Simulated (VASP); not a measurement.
# ErTl3Br (P4/mmm) in VASP: a series of runs

The runs below take ErTl3Br through relaxation of cell and atoms, single point, with PBE.

Everything below comes from runs of VASP 6.6.1. Logs are shortened: lines on timing, memory, paths and dates and some standing lists are left out, and cuts for length are marked.

### 1 The cell of the first run

The structure is tetragonal, space group P4/mmm (No. 123). Conventional cell: a = 4.780 Å, b = 4.780 Å, c = 7.726 Å, α = 90.00°, β = 90.00°, γ = 90.00°. Er (site symmetry 4/mmm) has 8 Tl at 3.74 Å and 2 Br at 3.86 Å and 4 Er at 4.78 Å within 4.9 Å. Within 3.0 Å of Tl (site symmetry 4mm) lie 1 Tl at 2.25 Å. Tl (site symmetry 4/mmm) has 2 Tl at 2.25 Å within 3.0 Å. Within 4.4 Å of Br (site symmetry 4/mmm) lie 12 Tl at 3.38 to 4.06 Å and 2 Er at 3.86 Å.

The cell was generated, and may not be a known phase.

### 2 Relaxation of cell and atoms, PBE

The input, INCAR:

```
PREC = Accurate
ENCUT = 500
EDIFF = 1E-7
ISMEAR = 0
SIGMA = 0.1
LREAL = F
LASPH = T
NELM = 200
ALGO = Normal
ISIF = 3
LWAVE = F
LCHARG = F
GGA = PE
IBRION = 2
NSW = 90
EDIFFG = -0.04
GGA_COMPAT = F
NELMIN = 4
LMAXMIX = 6
```

The input, KPOINTS:

```
Automatic mesh
0
Gamma
  4 4 2
```

The input, POSCAR:

```
ErTl3Br
1.0
    4.7802096500      0.0000000000      0.0000000000
    0.0000000000      4.7802096500      0.0000000000
    0.0000000000      0.0000000000      7.7264054800
Er Tl Br
1 3 1
Direct
    0.0000000000      0.0000000000      0.0000000000
    0.5000000000      0.5000000000      0.2084265400
    0.5000000000      0.5000000000      0.7915734600
    0.5000000000      0.5000000000      0.5000000000
    0.0000000000      0.0000000000      0.5000000000
```

Potentials or basis: VASP PAW PBE potentials, release 64 (Er_3, Tl_d, Br), 4f in core.

Run with:

```sh
$ cat potpaw_PBE.64/Er_3/POTCAR potpaw_PBE.64/Tl_d/POTCAR potpaw_PBE.64/Br/POTCAR > POTCAR
$ mpirun -np 1 vasp_std > vasp.out
```

OUTCAR:

```text
PREC = Accurate
   ENCUT = 500
   EDIFF = 1E-7
   ISMEAR = 0
   LREAL = F
   LASPH = T
   NELM = 200
   ISIF = 3
   GGA = PE
   IBRION = 2
   NSW = 90
   EDIFFG = -0.04
   NELMIN = 4

 ion  position               nearest neighbor table
   1  0.000  0.000  0.000-   2 3.74   3 3.74   2 3.74   3 3.74   2 3.74   3 3.74   2 3.74   3 3.74

   2  0.500  0.500  0.208-   4 2.25   3 3.22   1 3.74   1 3.74   1 3.74   1 3.74
   3  0.500  0.500  0.792-   4 2.25   2 3.22   1 3.74   1 3.74   1 3.74   1 3.74
   4  0.500  0.500  0.500-   2 2.25   3 2.25   5 3.38   5 3.38   5 3.38   5 3.38
   5  0.000  0.000  0.500-   4 3.38   4 3.38   4 3.38   4 3.38

  LATTYP: Found a simple tetragonal cell.
 ALAT       =     4.7802096500
 C/A-ratio  =     1.6163319280

  Lattice vectors:

 A1 = (   4.7802096500,   0.0000000000,   0.0000000000)
 A2 = (   0.0000000000,   4.7802096500,   0.0000000000)
 A3 = (   0.0000000000,   0.0000000000,   7.7264054800)

Analysis of symmetry for initial positions (statically):
=====================================================================
 Subroutine PRICEL returns:
 Original cell was already a primitive cell.

 Routine SETGRP: Setting up the symmetry group for a
 simple tetragonal supercell.

 Subroutine GETGRP returns: Found 16 space group operations
 (whereof 16 operations were pure point group operations)
 out of a pool of 16 trial point group operations.

The static configuration has the point symmetry D_4h.

Analysis of symmetry for dynamics (positions and initial velocities):
=====================================================================
 Subroutine PRICEL returns:
 Original cell was already a primitive cell.

 Routine SETGRP: Setting up the symmetry group for a
 simple tetragonal supercell.

 Subroutine GETGRP returns: Found 16 space group operations
 (whereof 16 operations were pure point group operations)
 out of a pool of 16 trial point group operations.

The dynamic configuration has the point symmetry D_4h.

 Subroutine INISYM returns: Found 16 space group operations
 (whereof 16 operations are pure point group operations),
 and found     1 'primitive' translations

----------------------------------------------------------------------------------------

                                     Primitive cell

  volume of cell :     176.5515

  direct lattice vectors                    reciprocal lattice vectors
     4.780209650  0.000000000  0.000000000     0.209195846  0.000000000  0.000000000
     0.000000000  4.780209650  0.000000000     0.000000000  0.209195846  0.000000000
     0.000000000  0.000000000  7.726405480     0.000000000  0.000000000  0.129426290

  length of vectors
     4.780209650  4.780209650  7.726405480     0.209195846  0.209195846  0.129426290

  position of ions in fractional coordinates (direct lattice)
     0.000000000  0.000000000  0.000000000
     0.500000000  0.500000000  0.208426540
     0.500000000  0.500000000  0.791573460
     0.500000000  0.500000000  0.500000000
     0.000000000  0.000000000  0.500000000

  ion indices of the primitive-cell ions
   primitive index   ion index
                 1           1
                 2           2
                 3           3
                 4           4
                 5           5

----------------------------------------------------------------------------------------

 KPOINTS: Automatic mesh

Automatic generation of k-mesh.
 Grid dimensions read from file:
 generate k-points for:    4    4    2

 Generating k-lattice:

  Cartesian coordinates                     Fractional coordinates (reciprocal lattice)
     0.052298961  0.000000000  0.000000000     0.250000000  0.000000000  0.000000000
     0.000000000  0.052298961  0.000000000     0.000000000  0.250000000  0.000000000
     0.000000000  0.000000000  0.064713145     0.000000000  0.000000000  0.500000000

  Length of vectors
     0.052298961  0.052298961  0.064713145

  Shift w.r.t. Gamma in fractional coordinates (k-lattice)
     0.000000000  0.000000000  0.000000000

 Subroutine IBZKPT returns following result:
 ===========================================

 Found     12 irreducible k-points:

 Following reciprocal coordinates:
            Coordinates               Weight
  0.000000  0.000000  0.000000      1.000000
  0.250000  0.000000  0.000000      4.000000
  0.500000  0.000000  0.000000      2.000000
  0.250000  0.250000  0.000000      4.000000
  0.500000  0.250000  0.000000      4.000000
  0.500000  0.500000  0.000000      1.000000
  0.000000  0.000000  0.500000      1.000000
  0.250000  0.000000  0.500000      4.000000
  0.500000  0.000000  0.500000      2.000000
  0.250000  0.250000  0.500000      4.000000
  0.500000  0.250000  0.500000      4.000000
  0.500000  0.500000  0.500000      1.000000
   k-points           NKPTS =     12   k-points in BZ     NKDIM =     12   number of bands    NBANDS=     33
   number of dos      NEDOS =    301   number of ions     NIONS =      5
   total plane-waves  NPLWV =  72576
   dimension x,y,z NGX =    36 NGY =   36 NGZ =   56
   dimension x,y,z NGXF=    72 NGYF=   72 NGZF=  112
   ions per type =               1   3   1
   NGX,Y,Z   is equivalent  to a cutoff of  12.52, 12.52, 12.05 a.u.
   NGXF,Y,Z  is equivalent  to a cutoff of  25.04, 25.04, 24.10 a.u.
 SYSTEM =  unknown system
   PREC   = accura    normal or accurate (medium, high low for compatibility)
   ISTART =      0    job   : 0-new  1-cont  2-samecut
   ICHARG =      2    charge: 1-file 2-atom 10-const
   ISPIN  =      1    spin polarized calculation?
   LNONCOLLINEAR =      F non collinear calculations
   LSORBIT =      F    spin-orbit coupling
   LASPH  =      T    aspherical Exc in radial PAW
   ENCUT  =  500.0 eV  36.75 Ry    6.06 a.u.   8.72  8.72 14.09*2*pi/ulx,y,z
   NELM   =    200;   NELMIN=  4; NELMDL= -5     # of ELM steps
   EDIFF  = 0.1E-06   stopping-criterion for ELM
   LREAL  =      F    real-space projection
   EDIFFG = -.4E-01   stopping-criterion for IOM
   NSW    =     90    number of steps for IOM
   IBRION =      2    ionic relax: 0-MD 1-quasi-New 2-CG
   NFREE  =      1    steps in history (QN), initial steepest desc. (CG)
   ISIF   =      3    stress and relaxation
   ISYM   =      2    0-nonsym 1-usesym 2-fastsym
   POTIM  = 0.5000    time-step for ionic-motion
   TEBEG  =    0.0;   TEEND  =   0.0 temperature during run
   PSTRESS=    0.0 pullay stress
   NELECT =      55.0000    total number of electrons
   NUPDOWN=      -1.0000    fix difference up-down
   EMIN   =  10.00;   EMAX   =-10.00  energy-range for DOS
   EFERMI =   0.00;   METHOD = LEGACY
   ISMEAR =     0;   SIGMA  =   0.10  broadening in eV -4-tet -1-fermi 0-gaus
   EFERMI_NEDOS =   21; number of points for ismear=-14 and -15
   IALGO  =     38    algorithm
   IMIX   =      4    mixing-type and parameters
     AMIX     =   0.40;   BMIX     =  1.00
     AMIX_MAG =   1.60;   BMIX_MAG =  1.00
  volume/ion in A,a.u.               =      35.31       238.29
  Fermi-wavevector in a.u.,A,eV,Ry     =   1.109784  2.097188 16.757225  1.231621
  Thomas-Fermi vector in A             =   2.246328
   LORBIT       =      0    0 simple, 1 ext, 2 COOP (PROOUT), +10 PAW based schemes
   GGA     = PE    functional components
   LHFCALC =     F    Hartree Fock is set to
   AEXX    =    0.0000 exact exchange contribution
   IVDW    =     0    specifies the selected vdW correction
   LEPSILON=     F    determine dielectric tensor
   LRPA    =     F    only Hartree local field effects (RPA)
 conjugate gradient relaxation of ions
 non-spin polarized calculation
 Gauss-broadening in eV      SIGMA  =   0.10
  energy-cutoff  :      500.00
  volume of cell :      176.55
 maximum number of plane-waves:      4509
 NGX is ok and might be reduce to    36
   NGX = 17   NGY = 17   NGZ = 29

--------------------------------------- Ionic step        1  -------------------------------------------

 number of electron      55.0000012 magnetization

 Free energy of the ion-electron system (eV)
  ---------------------------------------------------
  ext. energy  EPLUGINS =         0.00000000
  ---------------------------------------------------
  free energy    TOTEN  =        -7.85052237 eV

  energy without entropy =       -7.82871908  energy(sigma->0) =       -7.83962072

------------------------ aborting loop because EDIFF is reached ----------------------------------------

  FORCE on cell =-STRESS in cart. coord.  units (eV):
  Direction    XX          YY          ZZ          XY          YZ          ZX
  --------------------------------------------------------------------------------------
  -------------------------------------------------------------------------------------
  Total       -5.9156445     -5.9156445     47.0518053      0.0000000      0.0000000      0.0000000
  in kB      -53.6835551    -53.6835551    426.9878226      0.0000000      0.0000000      0.0000000
  external PRESSURE =     106.5402375 kB  Pullay stress =       0.0000000 kB
[... 98 lines left out ...]
  FREE ENERGIE OF THE ION-ELECTRON SYSTEM (eV)
  ---------------------------------------------------
  free  energy   TOTEN  =       -12.8469581325 eV

  energy  without entropy=      -12.8220009812  energy(sigma->0) =      -12.83447956

[... ionic steps 4 to 12 ...]

--------------------------------------- Ionic step       13  -------------------------------------------

 number of electron      55.0000015 magnetization

------------------------ aborting loop because EDIFF is reached ----------------------------------------

  FORCE on cell =-STRESS in cart. coord.  units (eV):
  Direction    XX          YY          ZZ          XY          YZ          ZX
  --------------------------------------------------------------------------------------
  -------------------------------------------------------------------------------------
  Total       -0.2801804     -0.2801804      0.5336602      0.0000000      0.0000000      0.0000000
  in kB       -2.6341826     -2.6341826      5.0173326      0.0000000      0.0000000      0.0000000
  external PRESSURE =      -0.0836775 kB  Pullay stress =       0.0000000 kB
[... 63 lines left out ...]
  energy  without entropy=      -13.5338999646  energy(sigma->0) =      -13.54010234

--------------------------------------- Ionic step       15  -------------------------------------------

 number of electron      55.0000007 magnetization

 Free energy of the ion-electron system (eV)
  ---------------------------------------------------
  ext. energy  EPLUGINS =         0.00000000
  ---------------------------------------------------
  free energy    TOTEN  =       -13.55010515 eV

  energy without entropy =      -13.53651264  energy(sigma->0) =      -13.54330890

 E-fermi :   3.6639     XC(G=0):  -8.9832

 val. band max:        3.6422447945   @ k =   0.0000   0.0000   0.0000
 cond. band min:       3.6948668378   @ k =   0.2500   0.2500   0.0000
 fundamental gap:      0.0526220433
 Fermi energy:         3.6639210116

 k-point     1 :       0.0000    0.0000    0.0000
  band No.  band energies     occupation
      1     -22.5568      2.00000
      2     -22.3077      2.00000
      3     -22.3077      2.00000
      4     -11.3193      2.00000
      5      -8.2158      2.00000
      6      -7.7331      2.00000
[... 453 lines left out ...]
  FREE ENERGIE OF THE ION-ELECTRON SYSTEM (eV)
  ---------------------------------------------------
  free  energy   TOTEN  =       -13.5501051546 eV

  energy  without entropy=      -13.5365126437  energy(sigma->0) =      -13.54330890

 reached required accuracy - stopping structural energy minimisation
```

It took 10 min on 1 thread of Intel Xeon Platinum 8259CL at 2.50GHz (Skylake/Cascade Lake), shared host; peak memory 0.31 GiB.

Results:

```yaml
Free_energy: -13.5501 eV
Relaxed_volume: 33.94 Å³/atom
Relaxed_cell: a = 4.308 Å, b = 4.308 Å, c = 9.144 Å, α = 90.00°, β = 90.00°, γ = 90.00°
Space_group_after_relaxing_to_0.1_Å: P4/mmm (No. 123)
Energy_gained_by_relaxing: 1139.9 meV/atom
Ionic_steps: 15
Pressure_after_relaxing: 0.0 GPa
Largest_force_after_relaxing: 0.034 eV/Å
Band_gap_on_the_k_mesh: zero (an odd number of electrons rules out a gap without spin polarisation)
```

Forces on the atoms (eV/Å):
```
Er   0.000  0.000  0.000
Tl   0.000  0.000  0.034
Tl   0.000  0.000 -0.034
Tl   0.000  0.000  0.000
Br   0.000  0.000  0.000
```

Stress tensor (GPa, compression positive):
```
 0.02  0.00  0.00
 0.00  0.02  0.00
 0.00  0.00 -0.17
```

The path:
```tsv
step	energy change (eV)	largest force (eV/Å)	pressure (GPa)	volume (Å³)
1	0.0000	11.5846	10.65	176.55
2	-4.9966	0.1815	-2.21	228.24
3	-4.9964	0.1804	-2.22	228.10
4	-4.9958	0.1753	-2.28	227.23
5	-5.2364	0.0193	-3.25	203.84
6	-4.9683	1.3497	-1.77	190.70
7	-5.2495	0.0055	-3.17	201.99
8	-5.2450	0.2666	-2.97	198.34
9	-5.2538	0.1295	-3.09	200.03
10	-5.5984	0.1913	-1.64	181.77
11	-5.6785	0.4124	-0.19	171.47
12	-5.6799	0.4493	0.10	169.84
13	-5.6798	0.4360	-0.01	170.41
14	-5.6958	0.1987	-0.04	170.00
15	-5.6996	0.0340	-0.05	169.68
```

Final structure:
```yaml
crystal:
  lattice:
    - [4.30768, 0.00000, 0.00000]
    - [0.00000, 4.30768, 0.00000]
    - [0.00000, 0.00000, 9.14391]
  atoms:
    - { symbol: Er, position: [0.00000, 0.00000, 0.00000] }
    - { symbol: Tl, position: [0.50000, 0.50000, 0.16643] }
    - { symbol: Tl, position: [0.50000, 0.50000, 0.83357] }
    - { symbol: Tl, position: [0.50000, 0.50000, 0.50000] }
    - { symbol: Br, position: [0.00000, 0.00000, 0.50000] }
```

Caveat: the k points lie up to 0.36 Å⁻¹ apart in the final cell, too coarse for converged energies and pressures of a metal; a cell axis changed by over 15 % at a fixed basis, so the end point is rough; spin-orbit coupling is left out, which moves the levels of the heavy elements; the 4f electrons are frozen in the core, so they carry no moment and show no levels; the run has no spin polarisation.

[end of part 1 of 2]

The gap in the log of VASP goes by the Fermi energy; the results here count the filled bands.